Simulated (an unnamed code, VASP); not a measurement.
**C: VASP beside the unnamed code**

```
C
1.0
     2.30329   -2.63159   -0.02876
     2.27762    2.60989   -0.04525
    -0.09824   -0.01850    6.06721
C
12
Direct
  0.26078 0.25231 0.01496
  0.23277 0.25078 0.49758
  0.73895 0.74494 0.98808
  0.77247 0.74655 0.50024
  0.59265 0.40688 0.34069
  0.60685 0.40022 0.85374
  0.09948 0.86930 0.15075
  0.10914 0.90354 0.66061
  0.42342 0.59485 0.12478
  0.39777 0.61878 0.63841
  0.89208 0.11107 0.36413
  0.87365 0.10078 0.86600
```

Change from the starting cell: cell x2, atoms moved at random (sigma 0.05 Å) and cell strained at random (1.5 %), then relaxed without symmetry.

Alike in both runs: task relaxation of cell and atoms; functional PBE; k mesh 4 × 4 × 2; occupations gaussian, width 0.1 eV; no spin polarisation.

|  | VASP | unnamed code |
| --- | --- | --- |
| version | VASP 6.6.1 | unnamed code |
| potentials or method | VASP PAW PBE potentials, release 64 (C) | scalar-relativistic, plane waves, PAW |
| plane-wave cutoff (eV) | 600 | 420 |
| valence electrons in the cell | 48 | 48 |

```csv
,VASP,unnamed code,unnamed code less VASP
"gap on the k mesh at the Fermi level, each at its own relaxed structure (eV)",1.15,1.15,+0.005
relaxed volume (Å³/atom),6.16,6.16,0.000
relaxed length of the cell vector where the two differ most in proportion (Å),6.039,6.040,+0.0014
```

The k mesh is coarse, so the values compare programs but aren't converged.

Run times:

- unnamed code: 42 s of wall time on 1 thread of an Arm Neoverse V1, started by `dft run input.yaml --threads 1 --pin off --max-ram 2560MiB --backend cpu --events-out ev --progress --plain --runs-dir out`.

Each time is that of a single run on a shared host, so it is rough. The unnamed code's time covers its whole relaxation, of 9 steps. The unnamed code was a development build. These times show the scale of the cost.
